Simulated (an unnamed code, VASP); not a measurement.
**TiS2 in VASP and in the unnamed code**

```
CELL_PARAMETERS angstrom
3.35944 0.00000 0.00000
-1.67972 2.90936 0.00000
0.00000 0.00000 5.65264
ATOMIC_POSITIONS crystal
Ti 0.00000 0.00000 0.00000
S 0.33333 0.66667 0.25152
S 0.66667 0.33333 0.74848
```

Change from the starting cell: hydrostatic strain -1.5%.

Alike in both runs: task single point; functional HSE06; k mesh 6 × 6 × 4; occupations fermi-dirac, width 0.02 eV; no spin polarisation.

|  | VASP | unnamed code |
| --- | --- | --- |
| version | VASP 6.6.1 | unnamed code |
| potentials or method | VASP PAW PBE potentials, release 64 (Ti_sv, S) | plane waves, PAW |
| plane-wave cutoff (eV) | 400 | 420 |
| valence electrons in the cell | 24 | 24 |

```tsv
	VASP	unnamed code	unnamed code less VASP
pressure (GPa)	2.1	2.5	+0.43
traceless stress, the component that is largest in VASP (GPa)	-1.27	-1.33	-0.062
rms of the force components (eV/Å)	0.115	0.116	+0.0007
```

Atom by atom the forces differ by 0.001 eV/Å (rms over components). The unnamed code's warnings: stress exchange threshold loose, stress scf threshold loose.
